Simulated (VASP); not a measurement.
Here is a VASP 6.6.1 calculation.

File POSCAR:

```
Ni
1.0
    2.4489071636      0.0000000000      0.0000000000
   -1.2244535818      2.1208158152      0.0000000000
    0.0000000000      0.0000000000      8.0322887075
Ni
4
Direct
    1.0000000000      0.0000000000      0.0000000000
    1.0000000000      0.0000000000      0.5000000000
    0.3333333333      0.6666666667      0.2500000000
    0.6666666667      0.3333333333      0.7500000000
```

The input INCAR.step1:

```
PREC = Accurate
ENCUT = 520
ISMEAR = -1
SIGMA = 0.1
LREAL = F
LASPH = T
NELM = 100
NBANDS = 28
GGA = PE
ALGO = Normal
EDIFF = 1E-4
LWAVE = T
LCHARG = F
```

Contents of INCAR.step2:

```
PREC = Accurate
ENCUT = 520
EDIFF = 1E-7
ISMEAR = -1
SIGMA = 0.1
LREAL = F
LASPH = T
NELM = 100
ALGO = Normal
ISIF = 2
LWAVE = F
LCHARG = F
METAGGA = R2SCAN
LMIXTAU = T
NBANDS = 28
ISTART = 1
```

File KPOINTS:

```
regular mesh
0
Gamma
  19 19 5
```

Potentials or basis: VASP PAW PBE potentials, release 64 (Ni).

Command:

```console
$ cat potpaw_PBE.64/Ni/POTCAR > POTCAR
$ cp INCAR.step1 INCAR
$ mpirun -np 1 vasp_std > vasp.out
$ cp INCAR.step2 INCAR
$ mpirun -np 1 vasp_std > vasp.out
```

Q: Estimate the pressure.

A: 0.6 GPa.

Q: What does it give for the band gap on the k mesh?

A: Zero (bands 20 and 21 overlap by 0.66 eV).

Caveat: the PAW data sets were made with another functional, which shifts forces and pressure a little; the run has no spin polarisation. Spin polarisation is off, so any magnetic state and its effect on volume and gap are missing.

Run time: the r2SCAN single point behind this (4 atoms in its input) needed 7.1 min of wall time on one MPI rank of Intel Xeon Platinum 8488C (Sapphire Rapids). The host was shared, so the time is rough.
